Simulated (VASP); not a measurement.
Runs of VASP 6.6.1 on Al2O3. The structure is that of space group P-6m2 (No. 187), or close to it. The cells are those of the table. 

| task | level | cell | cutoff (eV) | gap on the mesh (eV) | pressure (GPa) | relaxed volume (Å³/atom) | largest force (eV/Å) |
| --- | --- | --- | --- | --- | --- | --- | --- |
| single point | PBEsol+D3(BJ) | a = 2.832, b = 2.832, c = 7.193 Å, angles 90.0, 90.0, 118.7°, 5 atoms | 520 | 5.94 | 0.3 | - | 0.03 |
| relaxation of cell and atoms | BLYP+D3(BJ) | relaxed from a = 2.884, b = 2.884, c = 9.337 Å, angles 90.0, 90.0, 120.0°, 5 atoms | 600 | 5.95 | 0.1 | (a) | - |
| relaxation of cell and atoms | PBEsol+D3(BJ) | relaxed from a = 2.884, b = 2.884, c = 9.337 Å, angles 90.0, 90.0, 120.0°, 5 atoms | 600 | (b) | 0.1 | 10.10 | 0.01 |
| relaxation of cell and atoms | PBEsol | relaxed from a = 2.884, b = 2.884, c = 9.337 Å, angles 90.0, 90.0, 120.0°, 5 atoms | 600 | 5.82 | 0.0 | 11.02 | 0.01 |

Alike in all rows: potentials or basis VASP PAW PBE potentials, release 64 (Al, O); no spin polarisation; k mesh 4 × 4 × 2, shifted; smearing gaussian 0.01 eV.

Task: Estimate the missing entries.

Result: (a) 10.05; (b) 5.89.

Caveats: all runs use coarse meshes; the PAW data sets were made with another functional, which shifts forces and pressure a little; the volume moved by over 15 % at a fixed basis, so the end points are rough (some runs).

A k mesh can miss the band edges.

Wall-clock times with 5 atoms in the input: PBEsol+D3(BJ) single point, 15 s; PBEsol+D3(BJ) cell relaxation, 11 min; PBEsol cell relaxation, 17 min; BLYP+D3(BJ) cell relaxation, 27 min. They ran on one MPI rank of Intel Xeon Platinum 8488C (Sapphire Rapids). Launch command: `mpirun -np 1 vasp_std > vasp.out`. The times give a sense of scale, and aren't a controlled comparison. The hosts were shared with other jobs, which can slow a run.
